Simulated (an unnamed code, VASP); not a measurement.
# Two plane-wave programs on W

INCAR

```
SYSTEM = W
ALGO = Fast
EDIFF = 1E-7
ENCUT = 520
GGA = CA
ISIF = 2
ISMEAR = 0
LASPH = .TRUE.
LCHARG = .FALSE.
LREAL = .FALSE.
LWAVE = .FALSE.
NBANDS = 13
NELM = 80
PREC = Accurate
SIGMA = 0.15
```

KPOINTS

```
k-points
0
G
  20 20 20
  0 0 0
```

File POSCAR:

```
W
1.0
   -1.4269510094      1.5367164717      1.5367164717
    1.5367164717     -1.4269510094      1.5367164717
    1.5367164717      1.5367164717     -1.4269510094
W
1
Direct
    0.0000000000      0.0000000000      0.0000000000
```

Input for the unnamed code:

```yaml
crystal:
  lattice:
    - [-1.4269510094, 1.5367164717, 1.5367164717]
    - [1.5367164717, -1.4269510094, 1.5367164717]
    - [1.5367164717, 1.5367164717, -1.4269510094]
  atoms:
    - { symbol: W, position: [0.0, 0.0, 0.0] }
basis:
  ecutwfc: 420
kpoints:
  mp_grid: { grid: [20, 20, 20] }
hamiltonian:
  xc: lda
  pseudopotentials: { kind: paw, paw: { folder: soft_1 } }
scf:
  occupations: { method: gaussian, width: 0.15 }
output:
  forces: true
  stress: true
  eigenvalues: true
```

Change from the starting cell: equal engineering shear yz, xz and xy +0.0700, equal normal strain along x, y and z -0.0200.

Alike in both runs: task single point; functional LDA; k mesh 20 × 20 × 20; occupations gaussian, width 0.15 eV; no spin polarisation.

|  | VASP | unnamed code |
| --- | --- | --- |
| version | VASP 6.6.1 | unnamed code |
| potentials or method | VASP PAW LDA potentials, release 64 (W_sv) | scalar-relativistic, plane waves, PAW |
| plane-wave cutoff (eV) | 520 | 420 |
| valence electrons in the cell | 14 | 14 |

```csv
,VASP,unnamed code,unnamed code less VASP
gap on the k mesh at the Fermi level (eV),none,none,-
pressure (GPa),29.7,27.2,-2.56
"traceless stress, the component that is largest in VASP (GPa)",-11.06,-10.85,+0.208
```

The unnamed code warns that its potentials were made for another functional, while VASP's fit it. LDA's correlation is that of Perdew and Zunger in VASP and of Perdew and Wang (1992) in the unnamed code. A gap of «none» marks a metal or a gap that the smearing closes.

Neither program's run includes spin-orbit coupling.

Cost of the runs:

- unnamed code: 7.8 s of wall time on 1 thread of an Arm Neoverse V1, started by `dft run input.yaml --threads 1 --pin off --max-ram 2048MiB --backend cpu --events-out ev --progress --plain --runs-dir out`.

Each time is that of a single run on a host shared with other jobs, which can slow it. A run may also have computed things that aren't shown. The unnamed code was a development build.
